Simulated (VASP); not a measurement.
# SiB: relaxation of cell and atoms with PBE

SiB:

```xyz
8
Lattice="3.3295 0.0000 0.0000 -1.6648 2.8834 0.0000 0.0000 0.0000 11.0744" Properties=species:S:1:pos:R:3 pbc="T T T"
Si    0.0000    0.0000    1.4913
Si    0.0000    0.0000    9.5830
Si    0.0000    1.9223    3.8345
Si    0.0000    1.9223    7.2399
B     1.6648    0.9611    4.7169
B     1.6648    0.9611    6.3574
B     0.0000    1.9223    1.7961
B     0.0000    1.9223    9.2783
```

The cell was generated, and may not be a known phase.

```
Program                : VASP 6.6.1
Task                   : relaxation of cell and atoms
Functional             : PBE
Potentials or basis    : VASP PAW PBE potentials, release 64 (Si, B)
Cutoff                 : 500 eV
k mesh                 : 6 × 6 × 2
Occupations            : gaussian, width 0.1 eV
Spin                   : no spin polarisation
Dipole correction      : no
Further INCAR settings : ALGO = Normal; EDIFF = 1e-07; IBRION = 2; EDIFFG = -0.04; NSW = 90; ISIF = 3
```

```json
{
 "Relaxed volume": "14.46 Å³/atom",
 "Relaxed cell": "a = 3.344 Å, b = 3.344 Å, c = 11.944 Å, α = 90.00°, β = 90.00°, γ = 120.00°",
 "Space group after relaxing (to 0.1 Å)": "P-6m2 (No. 187)",
 "Energy gained by relaxing": "11.0 meV/atom",
 "Ionic steps": "25",
 "Pressure after relaxing": "0.0 GPa",
 "Largest force after relaxing": "0.030 eV/Å",
 "Band gap on the k mesh": "zero (bands 14 and 15 overlap by 3.51 eV)"
}
```

Forces on the atoms (eV/Å):
```
Si   0.000  0.000  0.021
Si   0.000  0.000 -0.021
Si   0.000  0.000 -0.024
Si   0.000  0.000  0.024
B    0.000  0.000 -0.030
B    0.000  0.000  0.030
B    0.000  0.000  0.008
B    0.000  0.000 -0.008
```

Stress tensor (GPa, compression positive):
```
-0.14  0.00  0.00
 0.00 -0.14  0.00
 0.00  0.00  0.16
```

Step by step:
```
step  energy change (eV)  largest force (eV/Å)  pressure (GPa)  volume (Å³)
   1              0.0000                0.1828            0.36       106.32
   2             -0.0037                0.1805           -0.10       106.78
   3             -0.0055                0.1603           -0.68       107.37
   4             -0.0074                0.1455           -0.63       107.38
   5             -0.0118                0.1234           -0.45       107.41
   6             -0.0168                0.1705           -0.07       107.48
   7             -0.0124                0.6078            0.66       107.60
   8             -0.0179                0.2712            0.11       107.50
   9             -0.0205                0.2112            0.18       107.54
  10             -0.0264                0.2125            0.40       107.66
  11             -0.0253                0.3164            0.83       107.90
  12             -0.0282                0.2556            0.58       107.76
  13             -0.0318                0.2392            0.42       108.08
  14             -0.0396                0.1911           -0.02       109.03
  15             -0.0439                0.2742           -0.80       110.94
  16             -0.0487                0.2822           -0.61       111.09
  17             -0.0585                0.3084            0.00       111.55
  18             -0.0591                0.4942            1.29       112.44
  19             -0.0621                0.3331            0.67       112.02
  20             -0.0700                0.2403            0.54       112.64
  21             -0.0790                0.1312            0.30       113.99
  22             -0.0795                0.2009            0.23       114.37
  23             -0.0865                0.0724           -0.17       115.39
  24             -0.0871                0.0422           -0.32       115.81
  25             -0.0877                0.0298           -0.04       115.65
```

Final structure:
```cif
data_structure
_symmetry_space_group_name_H-M 'P 1'
_symmetry_Int_Tables_number 1
_cell_length_a 3.3436
_cell_length_b 3.3436
_cell_length_c 11.9443
_cell_angle_alpha 90.000
_cell_angle_beta 90.000
_cell_angle_gamma 120.000
_cell_volume 115.65
loop_
_atom_site_label
_atom_site_type_symbol
_atom_site_fract_x
_atom_site_fract_y
_atom_site_fract_z
_atom_site_occupancy
Si1 Si 0.00000 0.00000 0.17167 1
Si2 Si 0.00000 0.00000 0.82833 1
Si3 Si 0.33333 0.66667 0.35887 1
Si4 Si 0.33333 0.66667 0.64113 1
B1 B 0.66667 0.33333 0.43148 1
B2 B 0.66667 0.33333 0.56852 1
B3 B 0.33333 0.66667 0.18634 1
B4 B 0.33333 0.66667 0.81366 1
```

Levels at points of the mesh, in eV from the Fermi level:
```tsv
k point	band 10	band 11	band 12	band 13	band 14	band 15	band 16	band 17	band 18	band 19
(0.00, 0.00, 0.00)	-0.08	-0.08	0.50	0.50	2.63	2.63	3.15	4.67	4.92	5.28
(0.50, 0.00, 0.00)	-2.20	-2.07	-1.96	-1.04	-0.97	0.78	1.16	1.44	2.87	3.44
(0.00, 0.00, 0.50)	-0.10	-0.10	0.51	0.51	2.48	2.63	2.63	4.89	5.20	5.22
(0.50, 0.00, 0.50)	-2.19	-1.98	-1.81	-1.27	-1.02	0.71	0.77	1.69	3.16	3.33
```

Run time: 8.9 min on 1 thread of Intel Xeon 8481C, on a shared host, peak memory 0.21 GiB.

Caveat: the k points lie up to 0.36 Å⁻¹ apart in the final cell, too coarse for converged energies and pressures of a metal.
